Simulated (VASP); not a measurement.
# Fe (Im-3m) in VASP: notebook

Runs on Fe. Level: RPBE. Tasks: single point, relaxation of cell and atoms.

Everything below comes from runs of VASP 6.6.1. Logs are shortened: lines on timing, memory, paths and dates and some standing lists are left out, and cuts for length are marked.

### Step 1. The cell of the first run

Symmetry: Im-3m, No. 229, cubic system. The conventional cell has a = 2.782 Å, b = 2.782 Å, c = 2.782 Å, α = 90.00°, β = 90.00°, γ = 90.00°. Within 3.2 Å of Fe (site symmetry m-3m) lie 14 Fe at 2.41 to 2.78 Å.

### Step 2. Single point, RPBE

INCAR reads:

```
SYSTEM = Fe
PREC = Accurate
ENCUT = 520
EDIFF = 1E-6
ISMEAR = -1
SIGMA = 0.1
LREAL = .FALSE.
LASPH = .TRUE.
NELM = 80
ALGO = Normal
ISIF = 2
LWAVE = .FALSE.
LCHARG = .FALSE.
GGA = RP
NBANDS = 10
```

KPOINTS reads:

```
Automatic mesh
0
G
  15 15 15
  0 0 0
```

POSCAR reads:

```
Fe
1.0
   -1.3911065625      1.3911065625      1.3911065625
    1.3911065625     -1.3911065625      1.3911065625
    1.3911065625      1.3911065625     -1.3911065625
Fe
1
Direct
    0.0000000000      0.0000000000      0.0000000000
```

Potentials or basis: VASP PAW PBE potentials, release 64 (Fe).

Launch:

```
$ cat potpaw_PBE.64/Fe/POTCAR > POTCAR
$ mpirun -np 1 vasp_std > vasp.out
```

OUTCAR:

```text
SYSTEM = Fe
   PREC = Accurate
   ENCUT = 520
   EDIFF = 1E-6
   ISMEAR = -1
   LREAL = .FALSE.
   LASPH = .TRUE.
   NELM = 80
   ISIF = 2
   GGA = RP

 ion  position               nearest neighbor table
   1  0.000  0.000  0.000-

  LATTYP: Found a body centered cubic cell.
 ALAT       =     2.7822131250

  Lattice vectors:

 A1 = (  -1.3911065625,   1.3911065625,   1.3911065625)
 A2 = (   1.3911065625,  -1.3911065625,   1.3911065625)
 A3 = (   1.3911065625,   1.3911065625,  -1.3911065625)

Analysis of symmetry for initial positions (statically):
=====================================================================
 Subroutine PRICEL returns:
 Original cell was already a primitive cell.

 Routine SETGRP: Setting up the symmetry group for a
 body centered cubic supercell.

 Subroutine GETGRP returns: Found 48 space group operations
 (whereof 48 operations were pure point group operations)
 out of a pool of 48 trial point group operations.

The static configuration has the point symmetry O_h .

Analysis of symmetry for dynamics (positions and initial velocities):
=====================================================================
 Subroutine PRICEL returns:
 Original cell was already a primitive cell.

 Routine SETGRP: Setting up the symmetry group for a
 body centered cubic supercell.

 Subroutine GETGRP returns: Found 48 space group operations
 (whereof 48 operations were pure point group operations)
 out of a pool of 48 trial point group operations.

The dynamic configuration has the point symmetry O_h .

 Subroutine INISYM returns: Found 48 space group operations
 (whereof 48 operations are pure point group operations),
 and found     1 'primitive' translations

----------------------------------------------------------------------------------------

                                     Primitive cell

  volume of cell :      10.7682

  direct lattice vectors                    reciprocal lattice vectors
    -1.391106563  1.391106563  1.391106563     0.000000000  0.359426095  0.359426095
     1.391106563 -1.391106563  1.391106563     0.359426095  0.000000000  0.359426095
     1.391106563  1.391106563 -1.391106563     0.359426095  0.359426095  0.000000000

  length of vectors
     2.409467245  2.409467245  2.409467245     0.508305259  0.508305259  0.508305259

  position of ions in fractional coordinates (direct lattice)
     0.000000000  0.000000000  0.000000000

  ion indices of the primitive-cell ions
   primitive index   ion index
                 1           1

----------------------------------------------------------------------------------------

 KPOINTS: Automatic mesh

Automatic generation of k-mesh.
 Grid dimensions read from file:
 generate k-points for:   15   15   15

 Generating k-lattice:

  Cartesian coordinates                     Fractional coordinates (reciprocal lattice)
     0.000000000  0.023961740  0.023961740     0.066666667  0.000000000  0.000000000
     0.023961740  0.000000000  0.023961740     0.000000000  0.066666667  0.000000000
     0.023961740  0.023961740  0.000000000     0.000000000  0.000000000  0.066666667

  Length of vectors
     0.033887017  0.033887017  0.033887017

  Shift w.r.t. Gamma in fractional coordinates (k-lattice)
     0.000000000  0.000000000  0.000000000

 Subroutine IBZKPT returns following result:
 ===========================================

 Found    120 irreducible k-points:

 Following reciprocal coordinates:
            Coordinates               Weight
  0.000000  0.000000  0.000000      1.000000
  0.066667  0.000000  0.000000     12.000000
  0.133333  0.000000  0.000000     12.000000
  0.200000  0.000000  0.000000     12.000000
  0.266667  0.000000  0.000000     12.000000
  0.333333  0.000000  0.000000     12.000000
[... 16 lines left out ...]
  0.333333  0.200000  0.000000     48.000000
  0.400000  0.200000  0.000000     24.000000
 [... further k-points ...]
   k-points           NKPTS =    120   k-points in BZ     NKDIM =    120   number of bands    NBANDS=     10
   number of dos      NEDOS =    301   number of ions     NIONS =      1
   total plane-waves  NPLWV =   5832
   dimension x,y,z NGX =    18 NGY =   18 NGZ =   18
   dimension x,y,z NGXF=    36 NGYF=   36 NGZF=   36
   ions per type =               1
   NGX,Y,Z   is equivalent  to a cutoff of  12.42, 12.42, 12.42 a.u.
   NGXF,Y,Z  is equivalent  to a cutoff of  24.84, 24.84, 24.84 a.u.
 SYSTEM =  Fe
   PREC   = accura    normal or accurate (medium, high low for compatibility)
   ISTART =      0    job   : 0-new  1-cont  2-samecut
   ICHARG =      2    charge: 1-file 2-atom 10-const
   ISPIN  =      1    spin polarized calculation?
   LNONCOLLINEAR =      F non collinear calculations
   LSORBIT =      F    spin-orbit coupling
   LASPH  =      T    aspherical Exc in radial PAW
   ENCUT  =  520.0 eV  38.22 Ry    6.18 a.u.   4.48  4.48  4.48*2*pi/ulx,y,z
   NELM   =     80;   NELMIN=  2; NELMDL= -5     # of ELM steps
   EDIFF  = 0.1E-05   stopping-criterion for ELM
   LREAL  =      F    real-space projection
   EDIFFG = 0.1E-04   stopping-criterion for IOM
   NSW    =      0    number of steps for IOM
   IBRION =     -1    ionic relax: 0-MD 1-quasi-New 2-CG
   NFREE  =      0    steps in history (QN), initial steepest desc. (CG)
   ISIF   =      2    stress and relaxation
   ISYM   =      2    0-nonsym 1-usesym 2-fastsym
   POTIM  = 0.5000    time-step for ionic-motion
   TEBEG  =    0.0;   TEEND  =   0.0 temperature during run
   PSTRESS=    0.0 pullay stress
   NELECT =       8.0000    total number of electrons
   NUPDOWN=      -1.0000    fix difference up-down
   EMIN   =  10.00;   EMAX   =-10.00  energy-range for DOS
   EFERMI =   0.00;   METHOD = LEGACY
   ISMEAR =    -1;   SIGMA  =   0.10  broadening in eV -4-tet -1-fermi 0-gaus
   EFERMI_NEDOS =   21; number of points for ismear=-14 and -15
   IALGO  =     38    algorithm
   IMIX   =      4    mixing-type and parameters
     AMIX     =   0.40;   BMIX     =  1.00
     AMIX_MAG =   1.60;   BMIX_MAG =  1.00
  volume/ion in A,a.u.               =      10.77        72.67
  Fermi-wavevector in a.u.,A,eV,Ry     =   1.482715  2.801926 29.911655  2.198445
  Thomas-Fermi vector in A             =   2.596467
   LORBIT       =      0    0 simple, 1 ext, 2 COOP (PROOUT), +10 PAW based schemes
   GGA     = RP    functional components
   LHFCALC =     F    Hartree Fock is set to
   AEXX    =    0.0000 exact exchange contribution
   IVDW    =     0    specifies the selected vdW correction
   LEPSILON=     F    determine dielectric tensor
   LRPA    =     F    only Hartree local field effects (RPA)
 non-spin polarized calculation
  energy-cutoff  :      520.00
  volume of cell :       10.77
 maximum number of plane-waves:       321
 NGX is ok and might be reduce to    18
   NGX =  9   NGY =  9   NGZ =  9

 number of electron       8.0000002 magnetization

 Free energy of the ion-electron system (eV)
  ---------------------------------------------------
  ext. energy  EPLUGINS =         0.00000000
  ---------------------------------------------------
  free energy    TOTEN  =        -7.26605819 eV

  energy without entropy =       -7.15783588  energy(sigma->0) =       -7.21194703

 E-fermi :   6.5706     XC(G=0): -13.3811

 val. band max:        6.5657355004   @ k =   0.3333   0.1333   0.0667
 cond. band min:       6.5818412310   @ k =   0.2000   0.1333   0.1333
 fundamental gap:      0.0161057306
 Fermi energy:         6.5705563695

 k-point     1 :       0.0000    0.0000    0.0000
  band No.  band energies     occupation
      1      -2.1660      2.00000
      2       4.8519      2.00000
      3       4.8519      2.00000
      4       4.8519      2.00000
      5       6.5348      1.17700
      6       6.5348      1.17699
      7      31.9147      0.00000
      8      31.9147      0.00000
      9      31.9147      0.00000
     10      37.5269      0.00000

 k-point     2 :       0.0667    0.0000    0.0000
  band No.  band energies     occupation
      1      -1.9737      2.00000
      2       4.7933      2.00000
      3       4.8446      2.00000
      4       4.9617      2.00000
      5       6.4740      1.44845
      6       6.5395      1.15402
      7      30.8267      0.00000
      8      31.6751      0.00000
      9      31.8386      0.00000
     10      36.9728      0.00000

 k-point     3 :       0.1333    0.0000    0.0000
  band No.  band energies     occupation
      1      -1.4140      2.00000
      2       4.6302      2.00000
      3       4.8018      2.00000
      4       5.2798      2.00000
      5       6.3442      1.81168
      6       6.5554      1.07548
      7      28.4076      0.00000
      8      30.8007      0.00000
      9      31.6545      0.00000
     10      35.9273      0.00000

 k-point     4 :       0.2000    0.0000    0.0000
  band No.  band energies     occupation
      1      -0.5486      2.00000
      2       4.3962      2.00000
      3       4.6997      2.00000
      4       5.7709      1.99933
      5       6.2618      1.91276
      6       6.5859      0.92330
      7      25.4678      0.00000
      8      29.4214      0.00000
      9      31.4421      0.00000
     10      33.6654      0.00000
[... 222 lines left out ...]
 k-point    22 :       0.2667    0.2000   -0.0000
  band No.  band energies     occupation
      1       2.4455      2.00000
      2       3.7450      2.00000
      3       4.3067      2.00000
      4       6.3140      1.85724
      5       6.8822      0.08485
      6       8.9063      0.00000
      7      18.6594      0.00000
      8      20.8945      0.00000
      9      27.5054      0.00000
     10      33.4210      0.00000

 k-point    23 :       0.3333    0.2000    0.0000
  band No.  band energies     occupation
      1       2.6171      2.00000
      2       3.6923      2.00000
      3       4.5818      2.00000
      4       6.4408      1.57092
      5       6.9517      0.04326
      6      10.1991      0.00000
      7      16.2243      0.00000
      8      20.2743      0.00000
      9      26.9060      0.00000
     10      33.5673      0.00000

 k-point    24 :       0.4000    0.2000    0.0000
  band No.  band energies     occupation
      1       2.6241      2.00000
      2       3.6818      2.00000
      3       4.7191      2.00000
      4       6.4881      1.39051
      5       6.9955      0.02814
      6      11.0190      0.00000
      7      14.9972      0.00000
      8      20.0642      0.00000
      9      26.7006      0.00000
     10      33.6134      0.00000

 [... further k-points ...]
[... 5 lines left out ...]
  --------------------------------------------------------------------------------------
  -------------------------------------------------------------------------------------
  Total       -0.0820523     -0.0820523     -0.0820523     -0.0000000      0.0000000      0.0000000
  in kB      -12.2084467    -12.2084467    -12.2084467     -0.0000000      0.0000000      0.0000000
  external PRESSURE =     -12.2084467 kB  Pullay stress =       0.0000000 kB

 VOLUME and BASIS-vectors are now :
 -----------------------------------------------------------------------------
  energy-cutoff  :      520.00
  volume of cell :       10.77
      direct lattice vectors                 reciprocal lattice vectors
    -1.391106563  1.391106563  1.391106563     0.000000000  0.359426095  0.359426095
     1.391106563 -1.391106563  1.391106563     0.359426095  0.000000000  0.359426095
     1.391106563  1.391106563 -1.391106563     0.359426095  0.359426095  0.000000000

 POSITION                                       TOTAL-FORCE (eV/Angst)
 -----------------------------------------------------------------------------------
      0.00000      0.00000      0.00000        -0.000000      0.000000     -0.000000
 -----------------------------------------------------------------------------------
    total drift:                                0.000000      0.000000      0.000000

  FREE ENERGIE OF THE ION-ELECTRON SYSTEM (eV)
  ---------------------------------------------------
  free  energy   TOTEN  =        -7.2660581859 eV

  energy  without entropy=       -7.1578358771  energy(sigma->0) =       -7.21194703
```

Run time: 5.8 s. Hardware: 1 thread of Intel Xeon Platinum 8488C (Sapphire Rapids), shared host; peak memory 0.12 GiB.

What came out:

```
Free energy            : -7.2661 eV
Pressure               : -1.2 GPa
Band gap on the k mesh : zero (bands 4 and 5 overlap by 1.80 eV)
```

Caveat: the PAW data sets were made with another functional, which shifts forces and pressure a little; the run has no spin polarisation. Spin polarisation is off, so any magnetic state and its effect on volume and gap are missing.

### Step 3. Relaxation of cell and atoms, RPBE

This run uses another cell than the first one, of 11.78 Å³/atom.

INCAR reads:

```
PREC     = Accurate       # precision mode
ENCUT    = 600            # plane-wave cutoff, eV
EDIFF    = 1E-7           # SCF threshold, eV
ISMEAR   = -1             # smearing method
SIGMA    = 0.1            # smearing width, eV
LREAL    = F              # projectors in reciprocal space
LASPH    = T              # aspherical terms in the spheres
NELM     = 100            # most SCF steps
ALGO     = Normal         # electronic algorithm
ISIF     = 3              # what is computed and relaxed
LWAVE    = F              # write WAVECAR
LCHARG   = F              # write CHGCAR
GGA      = RP             # functional
IBRION   = 2              # ionic algorithm
NSW      = 80             # ionic steps
EDIFFG   = -0.01          # ionic threshold
```

KPOINTS reads:

```
regular mesh
0
Gamma
  15 15 15
```

POSCAR reads:

```
Fe
1.0
   -1.4332500000      1.4332500000      1.4332500000
    1.4332500000     -1.4332500000      1.4332500000
    1.4332500000      1.4332500000     -1.4332500000
Fe
1
Direct
    0.0000000000      0.0000000000      0.0000000000
```

Potentials or basis: VASP PAW PBE potentials, release 64 (Fe).

Launch:

```
$ cat potpaw_PBE.64/Fe/POTCAR > POTCAR
$ mpirun -np 1 vasp_std > vasp.out
```

Run time: 23 s. Hardware: 1 thread of Intel Xeon Platinum 8488C (Sapphire Rapids), shared host; peak memory 0.13 GiB.

Results (log left out):

| Item | Value |
| --- | --- |
| Free energy | -7.2659 eV |
| Relaxed volume | 10.75 Å³/atom |
| Relaxed cell | a = 2.408 Å, b = 2.408 Å, c = 2.408 Å, α = 109.47°, β = 109.47°, γ = 109.47° |
| Space group after relaxing (to 0.1 Å) | Im-3m (No. 229) |
| Energy gained by relaxing | 63.2 meV/atom |
| Ionic steps | 4 |
| Pressure after relaxing | 0.0 GPa |
| Band gap on the k mesh | zero (bands 4 and 5 overlap by 1.81 eV) |

The path:
| step | energy change (eV) | largest force (eV/Å) | pressure (GPa) | volume (Å³) |
| --- | --- | --- | --- | --- |
| 1 | 0.0000 | 0.0000 | -17.95 | 11.78 |
| 2 | 0.0371 | 0.0000 | 33.02 | 9.67 |
| 3 | -0.0632 | 0.0000 | -0.47 | 10.77 |
| 4 | -0.0632 | 0.0000 | -0.03 | 10.75 |

Final structure:
```xyz
1
Lattice="-1.3902 1.3902 1.3902 1.3902 -1.3902 1.3902 1.3902 1.3902 -1.3902" Properties=species:S:1:pos:R:3 pbc="T T T"
Fe    2.7804    0.0000    0.0000
```

Levels at points of the mesh, in eV from the Fermi level:
| k point | band 1 | band 2 | band 3 | band 4 | band 5 | band 6 | band 7 | band 8 |
| --- | --- | --- | --- | --- | --- | --- | --- | --- |
| (0.00, 0.00, 0.00) | -8.75 | -1.72 | -1.72 | -1.72 | -0.04 | -0.04 | 25.36 | 25.36 |

Caveat: the PAW data sets were made with another functional, which shifts forces and pressure a little; the run has no spin polarisation.

### Step 4. Single point, RPBE, collinear spin, ferromagnetic start

This run uses another cell than the first one, of 11.71 Å³/atom.

INCAR reads:

```
SYSTEM = Fe
ALGO = Normal ; EDIFF = 1E-7
ENCUT = 520 ; GGA = RP
ISIF = 2 ; ISMEAR = -1
ISPIN = 2 ; LASPH = .True.
LCHARG = .False. ; LMAXMIX = 4
LORBIT = 11 ; LREAL = .False.
LWAVE = .False. ; MAGMOM = 2.5
NBANDS = 14 ; NELM = 150
PREC = Accurate ; SIGMA = 0.05
```

KPOINTS reads:

```
k-points
0
Gamma
  15 15 15
  0 0 0
```

POSCAR reads:

```
Fe
1.0
   -1.4303483045      1.4303483045      1.4303483045
    1.4303483045     -1.4303483045      1.4303483045
    1.4303483045      1.4303483045     -1.4303483045
Fe
1
Direct
    0.0000000000      0.0000000000      0.0000000000
```

Launch:

```
$ cat potpaw_PBE.64/Fe/POTCAR > POTCAR
$ mpirun -np 1 vasp_std > vasp.out
```

It took 28 s on 1 thread of Intel Xeon Platinum 8488C (Sapphire Rapids), shared host; peak memory 0.14 GiB.

The run converged. Its results:

```yaml
Free_energy: -7.7635 eV
Pressure: 0.1 GPa
Net_moment: 2.24 μB per cell
Site_moments: Fe +2.25 μB
Valence_electrons_inside_the_program's_atomic_spheres: Fe 7.20
```

Levels at points of the mesh, in eV from the Fermi level:
Spin up:
| k point | band 2 | band 3 | band 4 | band 5 | band 6 | band 7 | band 8 | band 9 |
| --- | --- | --- | --- | --- | --- | --- | --- | --- |
| (0.00, 0.00, 0.00) | -2.24 | -2.24 | -2.24 | -1.10 | -1.10 | 24.76 | 24.76 | 24.76 |
Spin down:
```
           k point  band 1  band 2  band 3  band 4  band 5  band 6  band 7  band 8
(0.00, 0.00, 0.00)   -8.09   -0.22   -0.22   -0.22    1.79    1.79   24.39   24.39
```

Caveat: the PAW data sets were made with another functional, which shifts forces and pressure a little.

(Continued in part 2 of 2.)
